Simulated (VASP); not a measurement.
# CaSe (P6_3/mmc) in VASP: settings compared, part 3 of 3

VASP 6.6.1. The steps go on from the part before.

## Step 4: Single point, PBEsol

This run uses another cell than the first one, of 25.64 Å³/atom.

INCAR reads:

```
PREC = Accurate
ENCUT = 520
EDIFF = 1E-6
ISMEAR = -1
SIGMA = 0.02
LREAL = False
LASPH = True
NELM = 100
ALGO = Normal
ISIF = 2
LWAVE = False
LCHARG = False
GGA = PS
NBANDS = 24
```

KPOINTS reads:

```
regular mesh
0
Gamma
  6 6 4
```

POSCAR reads:

```
CaSe
1.0
    4.0834242488      0.0000000000      0.0000000000
   -2.0417121244      3.5363491339      0.0000000000
    0.0000000000      0.0000000000      7.1036652512
Ca Se
2 2
Direct
    0.0000000000      0.0000000000      0.0000000000
    0.0000000000      0.0000000000      0.5000000000
    0.3333333333      0.6666666667      0.2500000000
    0.6666666667      0.3333333333      0.7500000000
```

Potentials or basis: VASP PAW PBE potentials, release 64 (Ca_sv, Se).

Run with:

```
$ cat potpaw_PBE.64/Ca_sv/POTCAR potpaw_PBE.64/Se/POTCAR > POTCAR
$ mpirun -np 1 vasp_std > vasp.out
```

OUTCAR:

```text
PREC = Accurate
   ENCUT = 520
   EDIFF = 1E-6
   ISMEAR = -1
   LREAL = False
   LASPH = True
   NELM = 100
   ISIF = 2
   GGA = PS

 ion  position               nearest neighbor table
   1  0.000  0.000  0.000-   3 2.95   4 2.95   4 2.95   3 2.95   4 2.95   3 2.95
   2  0.000  0.000  0.500-   3 2.95   4 2.95   4 2.95   3 2.95   4 2.95   3 2.95
   3  0.333  0.667  0.250-   1 2.95   2 2.95   1 2.95   2 2.95   1 2.95   2 2.95
   4  0.667  0.333  0.750-   1 2.95   2 2.95   1 2.95   2 2.95   1 2.95   2 2.95

  LATTYP: Found a hexagonal cell.
 ALAT       =     4.0834242488
 C/A-ratio  =     1.7396343898

  Lattice vectors:

 A1 = (   4.0834242488,   0.0000000000,   0.0000000000)
 A2 = (  -2.0417121244,   3.5363491339,   0.0000000000)
 A3 = (   0.0000000000,   0.0000000000,   7.1036652512)

Analysis of symmetry for initial positions (statically):
=====================================================================
 Subroutine PRICEL returns:
 Original cell was already a primitive cell.

 Routine SETGRP: Setting up the symmetry group for a
 hexagonal supercell.

 Subroutine GETGRP returns: Found 24 space group operations
 (whereof 12 operations were pure point group operations)
 out of a pool of 24 trial point group operations.

The static configuration has the point symmetry D_3d.
 The point group associated with its full space group is D_6h.

Analysis of symmetry for dynamics (positions and initial velocities):
=====================================================================
 Subroutine PRICEL returns:
 Original cell was already a primitive cell.

 Routine SETGRP: Setting up the symmetry group for a
 hexagonal supercell.

 Subroutine GETGRP returns: Found 24 space group operations
 (whereof 12 operations were pure point group operations)
 out of a pool of 24 trial point group operations.

The dynamic configuration has the point symmetry D_3d.
 The point group associated with its full space group is D_6h.

 Subroutine INISYM returns: Found 24 space group operations
 (whereof 12 operations are pure point group operations),
 and found     1 'primitive' translations

----------------------------------------------------------------------------------------

                                     Primitive cell

  volume of cell :     102.5799

  direct lattice vectors                    reciprocal lattice vectors
     4.083424249  0.000000000  0.000000000     0.244892507  0.141388755  0.000000000
    -2.041712124  3.536349134  0.000000000     0.000000000  0.282777509  0.000000000
     0.000000000  0.000000000  7.103665251     0.000000000  0.000000000  0.140772399

  length of vectors
     4.083424249  4.083424249  7.103665251     0.282777509  0.282777509  0.140772399

  position of ions in fractional coordinates (direct lattice)
     0.000000000  0.000000000  0.000000000
     0.000000000  0.000000000  0.500000000
     0.333333333  0.666666667  0.250000000
     0.666666667  0.333333333  0.750000000

  ion indices of the primitive-cell ions
   primitive index   ion index
                 1           1
                 2           2
                 3           3
                 4           4

----------------------------------------------------------------------------------------

 KPOINTS: regular mesh

Automatic generation of k-mesh.
 Grid dimensions read from file:
 generate k-points for:    6    6    4

 Generating k-lattice:

  Cartesian coordinates                     Fractional coordinates (reciprocal lattice)
     0.040815418  0.023564792  0.000000000     0.166666667 -0.000000000  0.000000000
     0.000000000  0.047129585  0.000000000     0.000000000  0.166666667  0.000000000
     0.000000000  0.000000000  0.035193100     0.000000000  0.000000000  0.250000000

  Length of vectors
     0.047129585  0.047129585  0.035193100

  Shift w.r.t. Gamma in fractional coordinates (k-lattice)
     0.000000000  0.000000000  0.000000000

 Subroutine IBZKPT returns following result:
 ===========================================

 Found     21 irreducible k-points:

 Following reciprocal coordinates:
            Coordinates               Weight
  0.000000  0.000000  0.000000      1.000000
  0.166667 -0.000000  0.000000      6.000000
  0.333333 -0.000000  0.000000      6.000000
  0.500000 -0.000000  0.000000      3.000000
  0.166667  0.166667  0.000000      6.000000
  0.333333  0.166667  0.000000     12.000000
[... 13 lines left out ...]
  0.333333  0.166667  0.500000     12.000000
  0.333333  0.333333  0.500000      2.000000
   k-points           NKPTS =     21   k-points in BZ     NKDIM =     21   number of bands    NBANDS=     24
   number of dos      NEDOS =    301   number of ions     NIONS =      4
   total plane-waves  NPLWV =  48600
   dimension x,y,z NGX =    30 NGY =   30 NGZ =   54
   dimension x,y,z NGXF=    60 NGYF=   60 NGZF=  108
   ions per type =               2   2
   NGX,Y,Z   is equivalent  to a cutoff of  12.21, 12.21, 12.64 a.u.
   NGXF,Y,Z  is equivalent  to a cutoff of  24.43, 24.43, 25.28 a.u.
 SYSTEM =  unknown system
   PREC   = accura    normal or accurate (medium, high low for compatibility)
   ISTART =      0    job   : 0-new  1-cont  2-samecut
   ICHARG =      2    charge: 1-file 2-atom 10-const
   ISPIN  =      1    spin polarized calculation?
   LNONCOLLINEAR =      F non collinear calculations
   LSORBIT =      F    spin-orbit coupling
   LASPH  =      T    aspherical Exc in radial PAW
   ENCUT  =  520.0 eV  38.22 Ry    6.18 a.u.   7.59  7.59 13.21*2*pi/ulx,y,z
   NELM   =    100;   NELMIN=  2; NELMDL= -5     # of ELM steps
   EDIFF  = 0.1E-05   stopping-criterion for ELM
   LREAL  =      F    real-space projection
   EDIFFG = 0.1E-04   stopping-criterion for IOM
   NSW    =      0    number of steps for IOM
   IBRION =     -1    ionic relax: 0-MD 1-quasi-New 2-CG
   NFREE  =      0    steps in history (QN), initial steepest desc. (CG)
   ISIF   =      2    stress and relaxation
   ISYM   =      2    0-nonsym 1-usesym 2-fastsym
   POTIM  = 0.5000    time-step for ionic-motion
   TEBEG  =    0.0;   TEEND  =   0.0 temperature during run
   PSTRESS=    0.0 pullay stress
   NELECT =      32.0000    total number of electrons
   NUPDOWN=      -1.0000    fix difference up-down
   EMIN   =  10.00;   EMAX   =-10.00  energy-range for DOS
   EFERMI =   0.00;   METHOD = LEGACY
   ISMEAR =    -1;   SIGMA  =   0.02  broadening in eV -4-tet -1-fermi 0-gaus
   EFERMI_NEDOS =   21; number of points for ismear=-14 and -15
   IALGO  =     38    algorithm
   IMIX   =      4    mixing-type and parameters
     AMIX     =   0.40;   BMIX     =  1.00
     AMIX_MAG =   1.60;   BMIX_MAG =  1.00
  volume/ion in A,a.u.               =      25.64       173.06
  Fermi-wavevector in a.u.,A,eV,Ry     =   1.110293  2.098149 16.772578  1.232750
  Thomas-Fermi vector in A             =   2.246842
   LORBIT       =      0    0 simple, 1 ext, 2 COOP (PROOUT), +10 PAW based schemes
   GGA     = PS    functional components
   LHFCALC =     F    Hartree Fock is set to
   AEXX    =    0.0000 exact exchange contribution
   IVDW    =     0    specifies the selected vdW correction
   LEPSILON=     F    determine dielectric tensor
   LRPA    =     F    only Hartree local field effects (RPA)
 non-spin polarized calculation
  energy-cutoff  :      520.00
  volume of cell :      102.58
 maximum number of plane-waves:      2805
   NGX = 15   NGY = 15   NGZ = 27

 number of electron      31.9999995 magnetization

 Free energy of the ion-electron system (eV)
  ---------------------------------------------------
  ext. energy  EPLUGINS =         0.00000000
  ---------------------------------------------------
  free energy    TOTEN  =       -19.85289652 eV

  energy without entropy =      -19.85289652  energy(sigma->0) =      -19.85289652

 E-fermi :   2.9898     XC(G=0):  -9.3486

 val. band max:        2.5398056499   @ k =   0.0000   0.0000   0.0000
 cond. band min:       4.5818314184   @ k =   0.5000  -0.0000   0.0000
 fundamental gap:      2.0420257685
 Fermi energy:         2.9898130088

 k-point     1 :       0.0000    0.0000    0.0000
  band No.  band energies     occupation
      1     -37.1527      2.00000
      2     -37.1343      2.00000
      3     -18.4287      2.00000
      4     -18.2357      2.00000
      5     -18.2357      2.00000
      6     -18.2098      2.00000
[... 556 lines left out ...]
     23       8.0662      0.00000
     24       8.0662      0.00000

------------------------ aborting loop because EDIFF is reached ----------------------------------------

  FORCE on cell =-STRESS in cart. coord.  units (eV):
  Direction    XX          YY          ZZ          XY          YZ          ZX
  --------------------------------------------------------------------------------------
  -------------------------------------------------------------------------------------
  Total        0.1220249      0.1220249      0.1395294      0.0000000      0.0000000     -0.0000000
  in kB        1.9058853      1.9058853      2.1792852      0.0000000      0.0000000     -0.0000000
  external PRESSURE =       1.9970186 kB  Pullay stress =       0.0000000 kB

 VOLUME and BASIS-vectors are now :
 -----------------------------------------------------------------------------
  energy-cutoff  :      520.00
  volume of cell :      102.58
      direct lattice vectors                 reciprocal lattice vectors
     4.083424249  0.000000000  0.000000000     0.244892507  0.141388755  0.000000000
    -2.041712124  3.536349134  0.000000000     0.000000000  0.282777509  0.000000000
     0.000000000  0.000000000  7.103665251     0.000000000  0.000000000  0.140772399

 POSITION                                       TOTAL-FORCE (eV/Angst)
 -----------------------------------------------------------------------------------
      0.00000      0.00000      0.00000        -0.000000      0.000000      0.000000
      0.00000      0.00000      3.55183        -0.000000      0.000000      0.000000
     -0.00000      2.35757      1.77592         0.000000      0.000000      0.000000
      2.04171      1.17878      5.32775        -0.000000     -0.000000     -0.000000
 -----------------------------------------------------------------------------------
    total drift:                               -0.000000      0.000000     -0.000000

  FREE ENERGIE OF THE ION-ELECTRON SYSTEM (eV)
  ---------------------------------------------------
  free  energy   TOTEN  =       -19.8528965150 eV

  energy  without entropy=      -19.8528965150  energy(sigma->0) =      -19.85289652
```

It took 1.7 min on 1 thread of Intel Xeon 8259CL, shared host; peak memory 0.2 GiB.

Results:

```yaml
Free_energy: -19.8529 eV
Pressure: 0.2 GPa
Band_gap_on_the_k_mesh: 2.04 eV (least direct gap 2.29 eV)
```

Levels at points of the mesh, in eV from the valence-band top:
| k point | band 12 | band 13 | band 14 | band 15 | band 16 | band 17 | band 18 | band 19 | band 20 | band 21 |
| --- | --- | --- | --- | --- | --- | --- | --- | --- | --- | --- |
| (0.00, 0.00, 0.00) | -1.14 | -1.14 | -0.39 | 0.00 | 0.00 | 2.29 | 3.16 | 3.73 | 3.73 | 3.84 |
| (0.50, 0.00, 0.00) | -2.34 | -1.87 | -1.78 | -1.31 | -0.91 | 2.04 | 3.60 | 4.99 | 5.11 | 5.31 |
| (0.00, 0.00, 0.50) | -2.35 | -0.66 | -0.66 | -0.66 | -0.66 | 3.52 | 3.52 | 4.27 | 4.27 | 4.27 |
| (0.50, 0.00, 0.50) | -3.09 | -1.49 | -1.49 | -1.11 | -1.11 | 2.89 | 2.89 | 4.57 | 4.57 | 5.66 |

Caveat: the PAW data sets were made with another functional, which shifts forces and pressure a little. A k mesh can miss the band edges.

## Step 5: The runs side by side

| level | potentials or basis | cell | k mesh | smearing | gap on the mesh (eV) | pressure (GPa) |
| --- | --- | --- | --- | --- | --- | --- |
| PBE | VASP PAW PBE potentials, release 64 (Ca_sv, Se) | a = 4.132, b = 4.132, c = 7.163 Å, angles 90.0, 90.0, 120.0°, 4 atoms | 6 × 6 × 2 | gaussian 0.01 eV | 2.19 | 0.8 |
| LDA | VASP PAW LDA potentials, release 64 (Ca_sv, Se) | a = 4.031, b = 4.031, c = 7.010 Å, angles 90.0, 90.0, 120.0°, 4 atoms | 6 × 6 × 4 | fermi-dirac 0.02 eV | 1.89 | 0.3 |
| PBEsol | VASP PAW PBE potentials, release 64 (Ca_sv, Se) | a = 4.083, b = 4.083, c = 7.104 Å, angles 90.0, 90.0, 120.0°, 4 atoms | 6 × 6 × 4 | fermi-dirac 0.02 eV | 2.04 | 0.2 |

Alike in all rows: task single point; no spin polarisation; cutoff (eV) 520.

Caveats: some runs use coarse meshes; the PAW data sets were made with another functional, which shifts forces and pressure a little (at least some runs).

Absolute energies hang on the potentials; compare differences alone.
